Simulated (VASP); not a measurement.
# Ge (Fd-3m) in VASP: notebook, part 2 of 2

VASP 6.6.1. The steps go on from the part before.

### 5 Single point, BLYP+D4

This run uses another cell than the first one, of 23.63 Å³/atom, 1.044 times its volume.

File INCAR:

```
PREC = Accurate
ENCUT = 520
EDIFF = 1E-6
ISMEAR = -1
SIGMA = 0.05
LREAL = False
LASPH = True
NELM = 80
ALGO = Normal
ISIF = 2
LWAVE = False
LCHARG = False
GGA = B5
ALDAX = 1.0
AGGAX = 1.0
AGGAC = 1.0
ALDAC = 0.0
IVDW = 13
VDW_S6 = 1.0
VDW_S8 = 2.34076671
VDW_A1 = 0.44488865
VDW_A2 = 4.0933009
NBANDS = 21
```

File KPOINTS:

```
regular mesh
0
Gamma
  8 8 8
```

File POSCAR:

```
Ge
1.0
    0.0000000000      2.8695942432      2.8695942432
    2.8695942432      0.0000000000      2.8695942432
    2.8695942432      2.8695942432      0.0000000000
Ge
2
Direct
    0.7500000000      0.7500000000      0.7500000000
    0.5000000000      0.5000000000      0.5000000000
```

Potentials or basis: VASP PAW PBE potentials, release 64 (Ge_d).

Command:

```console
cat potpaw_PBE.64/Ge_d/POTCAR > POTCAR
mpirun -np 1 vasp_std > vasp.out
```

OUTCAR:

```text
PREC = Accurate
   ENCUT = 520
   EDIFF = 1E-6
   ISMEAR = -1
   LREAL = False
   LASPH = True
   NELM = 80
   ISIF = 2
   GGA = B5
   IVDW = 13

 ion  position               nearest neighbor table
   1  0.750  0.750  0.750-   2 2.49   2 2.49   2 2.49   2 2.49
   2  0.500  0.500  0.500-   1 2.49   1 2.49   1 2.49   1 2.49

  LATTYP: Found a face centered cubic cell.
 ALAT       =     5.7391884864

  Lattice vectors:

 A1 = (   0.0000000000,   2.8695942432,   2.8695942432)
 A2 = (   2.8695942432,   0.0000000000,   2.8695942432)
 A3 = (   2.8695942432,   2.8695942432,   0.0000000000)

Analysis of symmetry for initial positions (statically):
=====================================================================
 Subroutine PRICEL returns:
 Original cell was already a primitive cell.

 Routine SETGRP: Setting up the symmetry group for a
 face centered cubic supercell.

 Subroutine GETGRP returns: Found 48 space group operations
 (whereof 24 operations were pure point group operations)
 out of a pool of 48 trial point group operations.

The static configuration has the point symmetry T_d .
 The point group associated with its full space group is O_h .

Analysis of symmetry for dynamics (positions and initial velocities):
=====================================================================
 Subroutine PRICEL returns:
 Original cell was already a primitive cell.

 Routine SETGRP: Setting up the symmetry group for a
 face centered cubic supercell.

 Subroutine GETGRP returns: Found 48 space group operations
 (whereof 24 operations were pure point group operations)
 out of a pool of 48 trial point group operations.

The dynamic configuration has the point symmetry T_d .
 The point group associated with its full space group is O_h .

 Subroutine INISYM returns: Found 48 space group operations
 (whereof 24 operations are pure point group operations),
 and found     1 'primitive' translations

----------------------------------------------------------------------------------------

                                     Primitive cell

  volume of cell :      47.2598

  direct lattice vectors                    reciprocal lattice vectors
     0.000000000  2.869594243  2.869594243    -0.174240662  0.174240662  0.174240662
     2.869594243  0.000000000  2.869594243     0.174240662 -0.174240662  0.174240662
     2.869594243  2.869594243  0.000000000     0.174240662  0.174240662 -0.174240662

  length of vectors
     4.058219097  4.058219097  4.058219097     0.301793679  0.301793679  0.301793679

  position of ions in fractional coordinates (direct lattice)
     0.750000000  0.750000000  0.750000000
     0.500000000  0.500000000  0.500000000

  ion indices of the primitive-cell ions
   primitive index   ion index
                 1           1
                 2           2

----------------------------------------------------------------------------------------

 KPOINTS: regular mesh

Automatic generation of k-mesh.
 Grid dimensions read from file:
 generate k-points for:    8    8    8

 Generating k-lattice:

  Cartesian coordinates                     Fractional coordinates (reciprocal lattice)
    -0.021780083  0.021780083  0.021780083     0.125000000  0.000000000  0.000000000
     0.021780083 -0.021780083  0.021780083     0.000000000  0.125000000  0.000000000
     0.021780083  0.021780083 -0.021780083     0.000000000  0.000000000  0.125000000

  Length of vectors
     0.037724210  0.037724210  0.037724210

  Shift w.r.t. Gamma in fractional coordinates (k-lattice)
     0.000000000  0.000000000  0.000000000

 Subroutine IBZKPT returns following result:
 ===========================================

 Found     29 irreducible k-points:

 Following reciprocal coordinates:
            Coordinates               Weight
  0.000000  0.000000  0.000000      1.000000
  0.125000  0.000000  0.000000      8.000000
  0.250000  0.000000  0.000000      8.000000
  0.375000  0.000000  0.000000      8.000000
  0.500000  0.000000  0.000000      4.000000
  0.125000  0.125000  0.000000      6.000000
[... 16 lines left out ...]
  0.500000  0.250000  0.125000     48.000000
 -0.375000  0.250000  0.125000     24.000000
 [... further k-points ...]
   k-points           NKPTS =     29   k-points in BZ     NKDIM =     29   number of bands    NBANDS=     21
   number of dos      NEDOS =    301   number of ions     NIONS =      2
   total plane-waves  NPLWV =  27000
   dimension x,y,z NGX =    30 NGY =   30 NGZ =   30
   dimension x,y,z NGXF=    60 NGYF=   60 NGZF=   60
   ions per type =               2
   NGX,Y,Z   is equivalent  to a cutoff of  12.29, 12.29, 12.29 a.u.
   NGXF,Y,Z  is equivalent  to a cutoff of  24.58, 24.58, 24.58 a.u.
 SYSTEM =  unknown system
   PREC   = accura    normal or accurate (medium, high low for compatibility)
   ISTART =      0    job   : 0-new  1-cont  2-samecut
   ICHARG =      2    charge: 1-file 2-atom 10-const
   ISPIN  =      1    spin polarized calculation?
   LNONCOLLINEAR =      F non collinear calculations
   LSORBIT =      F    spin-orbit coupling
   LASPH  =      T    aspherical Exc in radial PAW
   ENCUT  =  520.0 eV  38.22 Ry    6.18 a.u.   7.55  7.55  7.55*2*pi/ulx,y,z
   NELM   =     80;   NELMIN=  2; NELMDL= -5     # of ELM steps
   EDIFF  = 0.1E-05   stopping-criterion for ELM
   LREAL  =      F    real-space projection
   EDIFFG = 0.1E-04   stopping-criterion for IOM
   NSW    =      0    number of steps for IOM
   IBRION =     -1    ionic relax: 0-MD 1-quasi-New 2-CG
   NFREE  =      0    steps in history (QN), initial steepest desc. (CG)
   ISIF   =      2    stress and relaxation
   ISYM   =      2    0-nonsym 1-usesym 2-fastsym
   POTIM  = 0.5000    time-step for ionic-motion
   TEBEG  =    0.0;   TEEND  =   0.0 temperature during run
   PSTRESS=    0.0 pullay stress
   NELECT =      28.0000    total number of electrons
   NUPDOWN=      -1.0000    fix difference up-down
   EMIN   =  10.00;   EMAX   =-10.00  energy-range for DOS
   EFERMI =   0.00;   METHOD = LEGACY
   ISMEAR =    -1;   SIGMA  =   0.05  broadening in eV -4-tet -1-fermi 0-gaus
   EFERMI_NEDOS =   21; number of points for ismear=-14 and -15
   IALGO  =     38    algorithm
   IMIX   =      4    mixing-type and parameters
     AMIX     =   0.40;   BMIX     =  1.00
     AMIX_MAG =   1.60;   BMIX_MAG =  1.00
  volume/ion in A,a.u.               =      23.63       159.46
  Fermi-wavevector in a.u.,A,eV,Ry     =   1.374982  2.598339 25.722842  1.890576
  Thomas-Fermi vector in A             =   2.500359
   LORBIT       =      0    0 simple, 1 ext, 2 COOP (PROOUT), +10 PAW based schemes
   GGA     = B5    functional components
   LHFCALC =     F    Hartree Fock is set to
   AEXX    =    0.0000 exact exchange contribution
   IVDW    =    13    specifies the selected vdW correction
   LEPSILON=     F    determine dielectric tensor
   LRPA    =     F    only Hartree local field effects (RPA)
 non-spin polarized calculation
  energy-cutoff  :      520.00
  volume of cell :       47.26
 maximum number of plane-waves:      1287
   NGX = 15   NGY = 15   NGZ = 15

 number of electron      27.9999987 magnetization

 Free energy of the ion-electron system (eV)
  ---------------------------------------------------
  ext. energy  EPLUGINS =         0.00000000
  ---------------------------------------------------
  free energy    TOTEN  =        -7.62687327 eV

  energy without entropy =       -7.62583011  energy(sigma->0) =       -7.62635169

 E-fermi :   4.9746     XC(G=0):  -9.1582

 val. band max:        4.6930718924   @ k =   0.1250   0.0000   0.0000
 cond. band min:       5.0052877538   @ k =   0.0000   0.0000   0.0000
 fundamental gap:      0.3122158614
 Fermi energy:         4.9746350212

 k-point     1 :       0.0000    0.0000    0.0000
  band No.  band energies     occupation
      1     -19.7350      2.00000
      2     -19.7350      2.00000
      3     -19.7350      2.00000
      4     -19.7002      2.00000
      5     -19.7002      2.00000
      6     -19.5108      2.00000
[... 13 lines left out ...]
     20      14.5423      0.00000
     21      14.5423      0.00000
[... 529 lines left out ...]
 k-point    24 :      -0.3750    0.2500    0.1250
  band No.  band energies     occupation
      1     -19.7763      2.00000
      2     -19.7657      2.00000
      3     -19.6906      2.00000
      4     -19.6444      2.00000
      5     -19.6325      2.00000
      6     -19.5834      2.00000
[... 13 lines left out ...]
     20      16.0720      0.00000
     21      16.3417      0.00000

 [... further k-points ...]

------------------------ aborting loop because EDIFF is reached ----------------------------------------

  DFT-D4 for vdW energy calculation

  Edisp (eV):   -1.18586

  FORCE on cell =-STRESS in cart. coord.  units (eV):
  Direction    XX          YY          ZZ          XY          YZ          ZX
  --------------------------------------------------------------------------------------
  -------------------------------------------------------------------------------------
  Total       0.04284     0.04284     0.04284     0.00000     0.00000    -0.00000
  in kB       1.45229     1.45229     1.45229     0.00000     0.00000    -0.00000
  external pressure =        1.45 kB  Pullay stress =        0.00 kB

 VOLUME and BASIS-vectors are now :
 -----------------------------------------------------------------------------
  energy-cutoff  :      520.00
  volume of cell :       47.26
      direct lattice vectors                 reciprocal lattice vectors
     0.000000000  2.869594243  2.869594243    -0.174240662  0.174240662  0.174240662
     2.869594243  0.000000000  2.869594243     0.174240662 -0.174240662  0.174240662
     2.869594243  2.869594243  0.000000000     0.174240662  0.174240662 -0.174240662

 POSITION                                       TOTAL-FORCE (eV/Angst)
 -----------------------------------------------------------------------------------
      4.30439      4.30439      4.30439         0.000000     -0.000000      0.000000
      2.86959      2.86959      2.86959        -0.000000      0.000000     -0.000000
 -----------------------------------------------------------------------------------
    total drift:                                0.000000     -0.000000     -0.000000

  FREE ENERGIE OF THE ION-ELECTRON SYSTEM (eV)
  ---------------------------------------------------
  free  energy   TOTEN  =        -8.8127338328 eV

  energy  without entropy=       -8.8116906741  energy(sigma->0) =       -8.81221225
```

stdout:

```text
POSCAR found type information on POSCAR Ge
 POSCAR found :  1 types and       2 ions
 scaLAPACK will be used
 -----------------------------------------------------------------------------
|                                                                             |
|                                                                             |
|     You enforced a specific xc type in the INCAR file but a different       |
|     I HOPE YOU KNOW WHAT YOU ARE DOING!                                     |
|                                                                             |
 -----------------------------------------------------------------------------

 LDA part: xc-table for (Slater(with rela. corr.)+VWN5), standard interpolation
 POSCAR, INCAR and KPOINTS ok, starting setup
 FFT: planning ... GRIDC
 FFT: planning ... GRID_SOFT
 FFT: planning ... GRID
 WAVECAR not read
 entering main loop
```

Wall time 20 s (1 thread of Intel Xeon 6975P-C (Granite Rapids), shared host); peak memory 0.17 GiB.

What came out:

```yaml
Free_energy: -8.8127 eV
Pressure: 0.1 GPa
Band_gap_on_the_k_mesh: zero (filled and empty bands touch)
Dispersion_energy_per_atom: -0.593 eV
```

Caveat: the PAW data sets were made with another functional, which shifts forces and pressure a little; pairwise dispersion overbinds metals, which lowers pressure and volume.

### 6 Relaxation of cell and atoms, PBEsol+D3(BJ)

File INCAR:

```
SYSTEM = Ge
ALGO = Normal
EDIFF = 1E-6
EDIFFG = -0.01
ENCUT = 600
GGA = PS
IBRION = 2
ISIF = 3
ISMEAR = -1
IVDW = 12
LASPH = .TRUE.
LCHARG = .FALSE.
LREAL = .FALSE.
LWAVE = .FALSE.
NELM = 80
NSW = 80
PREC = Accurate
SIGMA = 0.05
```

File KPOINTS:

```
k-points
0
G
  8 8 8
  0 0 0
```

File POSCAR:

```
Ge
1.0
    0.0000000000      2.8289100000      2.8289100000
    2.8289100000      0.0000000000      2.8289100000
    2.8289100000      2.8289100000      0.0000000000
Ge
2
Direct
    0.7500000000      0.7500000000      0.7500000000
    0.5000000000      0.5000000000      0.5000000000
```

Potentials or basis: VASP PAW PBE potentials, release 64 (Ge_d).

Command:

```console
cat potpaw_PBE.64/Ge_d/POTCAR > POTCAR
mpirun -np 1 vasp_std > vasp.out
```

Wall time 33 s (1 thread of Intel Xeon 6975P-C (Granite Rapids), shared host); peak memory 0.2 GiB.

Results (log left out):

| Item | Value |
| --- | --- |
| Free energy | -10.4133 eV |
| Relaxed volume | 22.22 Å³/atom |
| Relaxed cell | a = 3.976 Å, b = 3.976 Å, c = 3.976 Å, α = 60.00°, β = 60.00°, γ = 60.00° |
| Space group after relaxing (to 0.05 Å) | Fd-3m (No. 227) |
| Energy gained by relaxing | 1.7 meV/atom |
| Ionic steps | 5 |
| Pressure after relaxing | 0.1 GPa |
| Band gap on the k mesh | 0.17 eV, direct |
| Dispersion energy per atom | -0.278 eV |

The path:
```tsv
step	energy change (eV)	largest force (eV/Å)	pressure (GPa)	volume (Å³)
1	0.0000	0.0000	-1.28	45.28
2	-0.0028	0.0000	0.27	44.10
3	-0.0034	0.0000	0.09	44.42
4	-0.0033	0.0000	-0.16	44.47
5	-0.0034	0.0000	0.05	44.44
```

Final structure:
```xyz
2
Lattice="0.0000 2.8113 2.8113 2.8113 0.0000 2.8113 2.8113 2.8113 0.0000" Properties=species:S:1:pos:R:3 pbc="T T T"
Ge    4.2169    4.2169    4.2169
Ge    2.8113    2.8113    2.8113
```

Levels at points of the mesh, in eV from the valence-band top:
```
           k point  band 12  band 13  band 14  band 15  band 16  band 17
(0.00, 0.00, 0.00)     0.00     0.00     0.00     0.17     2.54     2.54
(0.50, 0.00, 0.00)    -7.72    -1.44    -1.44     0.18     3.72     3.72
(0.50, 0.50, 0.00)    -8.97    -3.15    -3.15     0.64     0.64     9.65
```

Caveat: the PAW data sets were made with another functional, which shifts forces and pressure a little.

### 7 Summary

```tsv
task	level	cell	k mesh	cutoff (eV)	smearing	gap on the mesh (eV)	pressure (GPa)
single point	PBE	a = 4.001 Å, angles 60.0°, 2 atoms	6 × 6 × 6	520	fermi-dirac 0.04 eV	-	3.6
single point	PBEsol+D3(BJ)	a = 3.976 Å, angles 60.0°, 2 atoms	8 × 8 × 8	520	fermi-dirac 0.05 eV	0.16	-0.1
single point	revPBE	a = 4.001 Å, angles 60.0°, 2 atoms	8 × 8 × 8	520	fermi-dirac 0.05 eV	0.12	4.7
single point	BLYP+D4	a = 4.058 Å, angles 60.0°, 2 atoms	8 × 8 × 8	520	fermi-dirac 0.05 eV	none	0.1
relaxation of cell and atoms	PBEsol+D3(BJ)	relaxed from a = 4.001 Å, angles 60.0°, 2 atoms	8 × 8 × 8	600	fermi-dirac 0.05 eV	0.17	0.1
```

Alike in all rows: potentials or basis VASP PAW PBE potentials, release 64 (Ge_d); no spin polarisation.

Caveats: the PAW data sets were made with another functional, which shifts forces and pressure a little (some runs); pairwise dispersion overbinds metals, which lowers pressure and volume (some runs).

Total energies depend on the potentials used, so only differences within one code and one set of settings carry meaning.

### 8 Against experiment

Step 3. Against the measured gap of Ge, 0.666 eV (indirect; 293 K; “Electronic and optical properties of SixGe1-x-ySny alloys lattice-matched to Ge”, 2021, arxiv:2109.02782), the calculated 0.16 eV is off by -0.50 eV. 3 values of this kind are on record (0.666 to 0.807 eV); this one was drawn at random among those near their median. Spin-orbit coupling on Ge is left out. The value is that of PBEsol+D3(BJ) on a finite k mesh, which can miss the band edges, without temperature or zero-point motion. Semilocal functionals fall short of measured gaps as a rule.

Step 5. Against the measured gap of Ge, 0.807 eV (direct; 300 K; “Electronic and optical properties of SixGe1-x-ySny alloys lattice-matched to Ge”, 2021, arxiv:2109.02782), the calculated 0.00 eV is off by -0.81 eV. 3 values of this kind are on record (0.666 to 0.807 eV); this one was drawn at random among those near their median. Spin-orbit coupling on Ge is left out. The value is that of BLYP+D4 on a finite k mesh, which can miss the band edges, without temperature or zero-point motion. Semilocal functionals fall short of measured gaps as a rule.

Step 6. The cell as given is a measured one (22.64 Å³/atom); PBEsol+D3(BJ) puts the equilibrium volume -1.9 % from it, thermal expansion not counted.
